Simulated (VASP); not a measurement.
# TiSi2 in VASP: single point with PBE

Aim: the single point of TiSi2 with PBE.

Program: VASP 6.6.1. These are calculated values, not measurements. Logs are shortened: lines on timing, memory, paths and dates and some standing lists are left out, and cuts for length are marked.

**1. The cell of the first run**

The cell holds a slab with vacuum, 18 atoms: a = 4.783 Å, b = 4.783 Å, c = 25.700 Å, α = 90.00°, β = 90.00°, γ = 119.66°.

**2. Single point, PBE**

INCAR

```
ALGO = Normal ; DIPOL = 0.5 0.5 0.500
EDIFF = 1E-7 ; ENCUT = 520
GGA = PE ; IDIPOL = 3
ISIF = 2 ; ISMEAR = 0
LASPH = True ; LCHARG = False
LDIPOL = True ; LREAL = Auto
LWAVE = False ; NBANDS = 75
NELM = 100 ; PREC = Accurate
SIGMA = 0.1
```

KPOINTS

```
k-points
0
Gamma
  8 8 1
```

POSCAR

```
TiSi2
1.0
    4.7827940929      0.0000000000      0.0000000000
   -2.3669914019      4.1560162462      0.0000000000
    0.0000000000      0.0000000000     25.7004598267
Ti Si
6 12
Direct
    0.5000000000      0.0000000000      0.2920875077
    0.0000000000      0.0000000000      0.3740392220
    0.0000000000      0.5000000000      0.4587631011
    0.5000000000      0.5000000000      0.5412368992
    0.5000000000      0.0000000000      0.6259607776
    0.0000000000      0.0000000000      0.7079124927
    0.1738289490      0.3586381148      0.2921515535
    0.8261710510      0.6413618852      0.2921515535
    0.6623283805      0.3358827655      0.3755112792
    0.3376716195      0.6641172345      0.3755112792
    0.6655411410      0.8396196077      0.4585860737
    0.3344588590      0.1603803923      0.4585860737
    0.1655411396      0.8396196012      0.5414139266
    0.8344588604      0.1603803988      0.5414139266
    0.1623283709      0.3358827561      0.6244887197
    0.8376716291      0.6641172439      0.6244887197
    0.6738289550      0.3586381125      0.7078484471
    0.3261710450      0.6413618875      0.7078484471
```

Potentials or basis: VASP PAW PBE potentials, release 64 (Ti_sv, Si).

Launch:

```
cat potpaw_PBE.64/Ti_sv/POTCAR potpaw_PBE.64/Si/POTCAR > POTCAR
mpirun -np 1 vasp_std > vasp.out
```

OUTCAR:

```text
EDIFF = 1E-7
   ENCUT = 520
   GGA = PE
   ISIF = 2
   ISMEAR = 0
   LASPH = True
   LREAL = Auto
   NELM = 100
   PREC = Accurate

 ion  position               nearest neighbor table
   1  0.500  0.000  0.292-   9 2.56  10 2.56   8 2.67   7 2.67   7 2.80   8 2.80   7 2.83   8 2.83

   2  0.000  0.000  0.374-   7 2.58   8 2.58  11 2.58  12 2.58   9 2.75  10 2.75   9 2.76  10 2.76
                             9 2.79  10 2.79
   3  0.000  0.500  0.459-  13 2.55  14 2.55   9 2.56  10 2.56  12 2.74  11 2.74  11 2.77  12 2.77
                            11 2.79  12 2.79
   4  0.500  0.500  0.541-  11 2.55  12 2.55  15 2.56  16 2.56  14 2.74  13 2.74  13 2.77  14 2.77
                            13 2.79  14 2.79
   5  0.500  0.000  0.626-  17 2.58  18 2.58  13 2.58  14 2.58  15 2.75  16 2.75  15 2.76  16 2.76
                            15 2.79  16 2.79
   6  0.000  0.000  0.708-  15 2.56  16 2.56  18 2.67  17 2.67  17 2.80  18 2.80  17 2.83  18 2.83

   7  0.174  0.359  0.292-  10 2.49   2 2.58   8 2.61   1 2.67   8 2.72   1 2.80   1 2.83   8 2.98

   8  0.826  0.641  0.292-   9 2.49   2 2.58   7 2.61   1 2.67   7 2.72   1 2.80   1 2.83   7 2.98

   9  0.662  0.336  0.376-   8 2.49  12 2.53   1 2.56   3 2.56  10 2.70   2 2.75   2 2.76   2 2.79
                            10 2.79  10 2.81
  10  0.338  0.664  0.376-   7 2.49  11 2.53   1 2.56   3 2.56   9 2.70   2 2.75   2 2.76   2 2.79
                             9 2.79   9 2.81
  11  0.666  0.840  0.459-  14 2.51  10 2.53   4 2.55   2 2.58  12 2.70   3 2.74   3 2.77  12 2.78
                             3 2.79  12 2.82
  12  0.334  0.160  0.459-  13 2.51   9 2.53   4 2.55   2 2.58  11 2.70   3 2.74   3 2.77  11 2.78
                             3 2.79  11 2.82
  13  0.166  0.840  0.541-  12 2.51  16 2.53   3 2.55   5 2.58  14 2.70   4 2.74   4 2.77  14 2.78
                             4 2.79  14 2.82
  14  0.834  0.160  0.541-  11 2.51  15 2.53   3 2.55   5 2.58  13 2.70   4 2.74   4 2.77  13 2.78
                             4 2.79  13 2.82
  15  0.162  0.336  0.624-  18 2.49  14 2.53   6 2.56   4 2.56  16 2.70   5 2.75   5 2.76   5 2.79
                            16 2.79  16 2.81
  16  0.838  0.664  0.624-  17 2.49  13 2.53   6 2.56   4 2.56  15 2.70   5 2.75   5 2.76   5 2.79
                            15 2.79  15 2.81
  17  0.674  0.359  0.708-  16 2.49   5 2.58  18 2.61   6 2.67  18 2.72   6 2.80   6 2.83  18 2.98

  18  0.326  0.641  0.708-  15 2.49   5 2.58  17 2.61   6 2.67  17 2.72   6 2.80   6 2.83  17 2.98

  LATTYP: Found a base centered orthorhombic cell.
 ALAT       =     4.8071377846
 B/A-ratio  =     1.7203458965
 C/A-ratio  =     5.3463122919

  Lattice vectors:

 A1 = (   4.7827940929,   0.0000000000,   0.0000000000)
 A2 = (  -2.3669914019,   4.1560162462,   0.0000000000)
 A3 = (   0.0000000000,   0.0000000000,  25.7004598267)

Analysis of symmetry for initial positions (statically):
=====================================================================
 Subroutine PRICEL returns:
 Original cell was already a primitive cell.

 Routine SETGRP: Setting up the symmetry group for a
 base centered orthorhombic supercell.

 Subroutine GETGRP returns: Found  4 space group operations
 (whereof  2 operations were pure point group operations)
 out of a pool of  8 trial point group operations.

The static configuration has the point symmetry C_2 .
 The point group associated with its full space group is C_2h.

Analysis of symmetry for dynamics (positions and initial velocities):
=====================================================================
 Subroutine PRICEL returns:
 Original cell was already a primitive cell.

 Routine SETGRP: Setting up the symmetry group for a
 base centered orthorhombic supercell.

 Subroutine GETGRP returns: Found  4 space group operations
 (whereof  2 operations were pure point group operations)
 out of a pool of  8 trial point group operations.

The dynamic configuration has the point symmetry C_2 .
 The point group associated with its full space group is C_2h.

 Subroutine INISYM returns: Found  4 space group operations
 (whereof  2 operations are pure point group operations),
 and found     1 'primitive' translations

----------------------------------------------------------------------------------------

                                     Primitive cell

  volume of cell :     510.8575

  direct lattice vectors                    reciprocal lattice vectors
     4.782794093  0.000000000  0.000000000     0.209082804  0.119079708  0.000000000
    -2.366991402  4.156016246  0.000000000     0.000000000  0.240615036  0.000000000
     0.000000000  0.000000000 25.700459827     0.000000000  0.000000000  0.038909810

  length of vectors
     4.782794093  4.782794093 25.700459827     0.240615036  0.240615036  0.038909810

  position of ions in fractional coordinates (direct lattice)
     0.500000000  0.000000000  0.292087508
     0.000000000  0.000000000  0.374039222
     0.000000000  0.500000000  0.458763101
     0.500000000  0.500000000  0.541236899
     0.500000000  0.000000000  0.625960778
     0.000000000  0.000000000  0.707912493
[... 10 lines left out ...]
     0.673828955  0.358638113  0.707848447
     0.326171045  0.641361887  0.707848447

  ion indices of the primitive-cell ions
   primitive index   ion index
                 1           1
                 2           2
                 3           3
                 4           4
                 5           5
                 6           6
[... 10 lines left out ...]
                17          17
                18          18

----------------------------------------------------------------------------------------

 KPOINTS: k-points

Automatic generation of k-mesh.
 Grid dimensions read from file:
 generate k-points for:    8    8    1

 Generating k-lattice:

  Cartesian coordinates                     Fractional coordinates (reciprocal lattice)
     0.026135351  0.014884963  0.000000000     0.125000000  0.000000000  0.000000000
     0.000000000  0.030076880  0.000000000     0.000000000  0.125000000  0.000000000
     0.000000000  0.000000000  0.038909810     0.000000000  0.000000000  1.000000000

  Length of vectors
     0.030076880  0.030076880  0.038909810

  Shift w.r.t. Gamma in fractional coordinates (k-lattice)
     0.000000000  0.000000000  0.000000000

 Subroutine IBZKPT returns following result:
 ===========================================

 Found     34 irreducible k-points:

 Following reciprocal coordinates:
            Coordinates               Weight
  0.000000  0.000000  0.000000      1.000000
  0.125000  0.000000  0.000000      2.000000
  0.000000  0.125000  0.000000      2.000000
  0.250000  0.000000  0.000000      2.000000
  0.000000  0.250000  0.000000      2.000000
  0.375000  0.000000  0.000000      2.000000
[... 16 lines left out ...]
  0.375000  0.250000  0.000000      2.000000
  0.250000  0.375000  0.000000      2.000000
 [... further k-points ...]
   k-points           NKPTS =     34   k-points in BZ     NKDIM =     34   number of bands    NBANDS=     75
   number of dos      NEDOS =    301   number of ions     NIONS =     18
   total plane-waves  NPLWV = 248832
   dimension x,y,z NGX =    36 NGY =   36 NGZ =  192
   dimension x,y,z NGXF=    72 NGYF=   72 NGZF=  384
   ions per type =               6  12
   NGX,Y,Z   is equivalent  to a cutoff of  12.51, 12.51, 12.42 a.u.
   NGXF,Y,Z  is equivalent  to a cutoff of  25.03, 25.03, 24.84 a.u.
 SYSTEM =  unknown system
   PREC   = accura    normal or accurate (medium, high low for compatibility)
   ISTART =      0    job   : 0-new  1-cont  2-samecut
   ICHARG =      2    charge: 1-file 2-atom 10-const
   ISPIN  =      1    spin polarized calculation?
   LNONCOLLINEAR =      F non collinear calculations
   LSORBIT =      F    spin-orbit coupling
   LASPH  =      T    aspherical Exc in radial PAW
   ENCUT  =  520.0 eV  38.22 Ry    6.18 a.u.   8.89  8.89 47.79*2*pi/ulx,y,z
   NELM   =    100;   NELMIN=  2; NELMDL= -5     # of ELM steps
   EDIFF  = 0.1E-06   stopping-criterion for ELM
   LREAL  =      T    real-space projection
   EDIFFG = 0.1E-05   stopping-criterion for IOM
   NSW    =      0    number of steps for IOM
   IBRION =     -1    ionic relax: 0-MD 1-quasi-New 2-CG
   NFREE  =      0    steps in history (QN), initial steepest desc. (CG)
   ISIF   =      2    stress and relaxation
   ISYM   =      2    0-nonsym 1-usesym 2-fastsym
   POTIM  = 0.5000    time-step for ionic-motion
   TEBEG  =    0.0;   TEEND  =   0.0 temperature during run
   PSTRESS=    0.0 pullay stress
   NELECT =     120.0000    total number of electrons
   NUPDOWN=      -1.0000    fix difference up-down
   EMIN   =  10.00;   EMAX   =-10.00  energy-range for DOS
   EFERMI =   0.00;   METHOD = LEGACY
   ISMEAR =     0;   SIGMA  =   0.10  broadening in eV -4-tet -1-fermi 0-gaus
   EFERMI_NEDOS =   21; number of points for ismear=-14 and -15
   IALGO  =     38    algorithm
   IMIX   =      4    mixing-type and parameters
     AMIX     =   0.40;   BMIX     =  1.00
     AMIX_MAG =   1.60;   BMIX_MAG =  1.00
  volume/ion in A,a.u.               =      28.38       191.52
  Fermi-wavevector in a.u.,A,eV,Ry     =   1.010110  1.908831 13.882325  1.020322
  Thomas-Fermi vector in A             =   2.143079
   LORBIT       =      0    0 simple, 1 ext, 2 COOP (PROOUT), +10 PAW based schemes
   GGA     = PE    functional components
   LHFCALC =     F    Hartree Fock is set to
   AEXX    =    0.0000 exact exchange contribution
   IVDW    =     0    specifies the selected vdW correction
   LEPSILON=     F    determine dielectric tensor
   LRPA    =     F    only Hartree local field effects (RPA)
 non-spin polarized calculation
 Gauss-broadening in eV      SIGMA  =   0.10
  energy-cutoff  :      520.00
  volume of cell :      510.86
 maximum number of plane-waves:     13805
   NGX = 17   NGY = 17   NGZ = 95

 dipolmoment           0.000000      0.000000     -0.000000 electrons x Angstroem

 number of electron     120.0000011 magnetization

 dipolmoment           0.000000      0.000000      0.000000 electrons x Angstroem

 Free energy of the ion-electron system (eV)
  ---------------------------------------------------
  ext. energy  EPLUGINS =         0.00000000
  ---------------------------------------------------
  free energy    TOTEN  =      -117.41546950 eV

  energy without entropy =     -117.35950707  energy(sigma->0) =     -117.38748829

 E-fermi :   3.3832     XC(G=0):  -6.6003

 val. band max:        3.3738561798   @ k =   0.3750   0.5000   0.0000
 cond. band min:       3.3879246869   @ k =   0.1250   0.2500   0.0000
 fundamental gap:      0.0140685071
 Fermi energy:         3.3831933762

 k-point     1 :       0.0000    0.0000    0.0000
  band No.  band energies     occupation
      1     -53.6121      2.00000
      2     -53.6121      2.00000
      3     -53.1408      2.00000
      4     -53.1408      2.00000
      5     -53.0173      2.00000
      6     -53.0032      2.00000
[... 64 lines left out ...]
     71       6.2290      0.00000
     72       6.2509      0.00000

 k-point     2 :       0.1250    0.0000    0.0000
  band No.  band energies     occupation
      1     -53.6120      2.00000
      2     -53.6120      2.00000
      3     -53.1408      2.00000
      4     -53.1408      2.00000
      5     -53.0168      2.00000
      6     -53.0038      2.00000
[... 1642 lines left out ...]
 k-point    24 :       0.2500    0.3750    0.0000
  band No.  band energies     occupation
      1     -53.6119      2.00000
      2     -53.6119      2.00000
      3     -53.1405      2.00000
      4     -53.1405      2.00000
      5     -53.0153      2.00000
      6     -53.0055      2.00000
[... 64 lines left out ...]
     71       5.2632      0.00000
     72       5.4281      0.00000

 [... further k-points ...]

 [bands above 72 left out]

------------------------ aborting loop because EDIFF is reached ----------------------------------------

 vacuum level on the upper side and lower side of the slab       (xc-potential included)        -0.109        -0.109

  FORCE on cell =-STRESS in cart. coord.  units (eV):
  Direction    XX          YY          ZZ          XY          YZ          ZX
  --------------------------------------------------------------------------------------
  -------------------------------------------------------------------------------------
  Total       -9.2259756     -4.8181848     -0.1081978     -0.2383910      0.0000000      0.0000000
  in kB      -28.9349723    -15.1110352     -0.3393354     -0.7476539      0.0000000      0.0000000
  external PRESSURE =     -14.7951143 kB  Pullay stress =       0.0000000 kB

 VOLUME and BASIS-vectors are now :
 -----------------------------------------------------------------------------
  energy-cutoff  :      520.00
  volume of cell :      510.86
      direct lattice vectors                 reciprocal lattice vectors
     4.782794093  0.000000000  0.000000000     0.209082804  0.119079708  0.000000000
    -2.366991402  4.156016246  0.000000000     0.000000000  0.240615036  0.000000000
     0.000000000  0.000000000 25.700459827     0.000000000  0.000000000  0.038909810

 POSITION                                       TOTAL-FORCE (eV/Angst)
 -----------------------------------------------------------------------------------
      2.39140      0.00000      7.50678        -0.000000      0.000000     -0.022213
      0.00000      0.00000      9.61298        -0.000000      0.000000      0.008340
     -1.18350      2.07801     11.79042        -0.000000      0.000000     -0.020328
      1.20790      2.07801     13.91004        -0.000000      0.000000      0.020328
      2.39140      0.00000     16.08748        -0.000000      0.000000     -0.008340
      0.00000      0.00000     18.19368        -0.000000      0.000000      0.022213
[... 10 lines left out ...]
      2.37389      1.49051     18.19203        -0.001309      0.000052     -0.001247
      0.04191      2.66551     18.19203         0.001309     -0.000052     -0.001247
 -----------------------------------------------------------------------------------
    total drift:                                0.000000      0.000000      0.000085

  FREE ENERGIE OF THE ION-ELECTRON SYSTEM (eV)
  ---------------------------------------------------
  free  energy   TOTEN  =      -117.4154695047 eV

  energy  without entropy=     -117.3595070712  energy(sigma->0) =     -117.38748829

 vacuum level on the upper side and lower side of the slab         6.915         6.915
```

Wall time 61 min (1 thread of Intel Xeon Platinum 8375C at 2.90GHz (Ice Lake), shared host); peak memory 1 GiB.

Results:

```
Free energy            : -117.4155 eV
Largest force          : 0.022 eV/Å
Band gap on the k mesh : zero (bands 60 and 61 overlap by 0.66 eV)
```

Forces on the atoms (eV/Å):
```
Ti   0.000  0.000 -0.022
Ti   0.000  0.000  0.008
Ti   0.000  0.000 -0.020
Ti   0.000  0.000  0.020
Ti   0.000  0.000 -0.008
Ti   0.000  0.000  0.022
Si  -0.001  0.000  0.001
Si   0.001  0.000  0.001
Si   0.001  0.000 -0.003
Si  -0.001  0.000 -0.003
Si   0.001 -0.002 -0.003
Si  -0.001  0.002 -0.003
Si   0.001 -0.002  0.003
Si  -0.001  0.002  0.003
Si   0.001  0.000  0.003
Si  -0.001  0.000  0.003
Si  -0.001  0.000 -0.001
Si   0.001  0.000 -0.001
```
